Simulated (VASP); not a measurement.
Wanted: the native input for a VASP 6.6.1 run.

```yaml
Task: single point
Functional: PBE
Dispersion: D3(BJ)
Potentials_or_basis: VASP PAW PBE potentials, release 64 (C, H)
Cutoff: 520 eV
k_mesh: 2 × 2 × 1
Occupations: gaussian, width 0.02 eV
Spin: no spin polarisation
Dipole_correction: no
Further_INCAR_settings: LREAL = Auto; ALGO = Normal; EDIFF = 1e-07; NBANDS = 57
```

The structure of H4C19 lies in POSCAR:

```
H4C19
1.0
    7.3980000000      0.0000000000      0.0000000000
   -3.6990000000      6.4068560000      0.0000000000
    0.0000000000      0.0000000000     13.0000000000
C H
19 4
Direct
    0.0021873391     -0.0040570601      0.0522950769
    0.2257047160      0.1077108647      0.0524655385
    0.0021521910      0.3312624788      0.0525087692
    0.2257211314      0.4430464802      0.0524926154
    0.0041658624      0.6646472154      0.0520253846
    0.2237291400      0.7744044817      0.0524267692
    0.3354926762     -0.0020757451      0.0524931538
    0.5590486652      0.1097056029      0.0524337692
    0.3374918942      0.3312657566      0.0523056923
    0.5570286271      0.4410394115      0.0517612308
    0.3355244301      0.6626206364      0.0524562308
    0.5590379452      0.7743773233      0.0521746923
    0.6708116452     -0.0020752769      0.0524567692
    0.8903868400      0.1077277217      0.0524921538
    0.6688058923      0.3292689893      0.0520423846
    0.8923615497      0.4410534590      0.0521342308
    0.6688118287      0.6646095995      0.0516340000
    0.8924124568      0.7764085848      0.0517476154
    0.7350901180      0.6006184625      0.3152870769
    0.8060960628      0.7640174838      0.2912277692
    0.5714322871      0.5160421898      0.2909521538
    0.8187622277      0.5299602488      0.2792112308
    0.7440734020      0.5924639168      0.3991299231
```

One way to write it, as run:

INCAR

```
ALGO = Normal
EDIFF = 1E-7
ENCUT = 520
GGA = PE
ISIF = 2
ISMEAR = 0
IVDW = 12
LASPH = T
LCHARG = F
LREAL = Auto
LWAVE = F
NBANDS = 57
NELM = 60
PREC = Accurate
SIGMA = 0.02
```

KPOINTS

```
k-points
0
Gamma
  2 2 1
```

Potentials or basis: VASP PAW PBE potentials, release 64 (C, H).

Command:

```sh
$ cat potpaw_PBE.64/C/POTCAR potpaw_PBE.64/H/POTCAR > POTCAR
$ mpirun -np 1 vasp_std > vasp.out
```

Results of the run:

```yaml
Largest_force: 0.022 eV/Å
Band_gap_on_the_k_mesh: 0.22 eV
Dispersion_energy_per_atom: -0.078 eV
```

Caveat: the k points lie up to 0.49 Å⁻¹ apart.

Wall time 3.1 min on 1 thread of AMD EPYC 9R45 96-Core Processor (Zen 5), with other jobs on the host, peak memory 0.59 GiB.
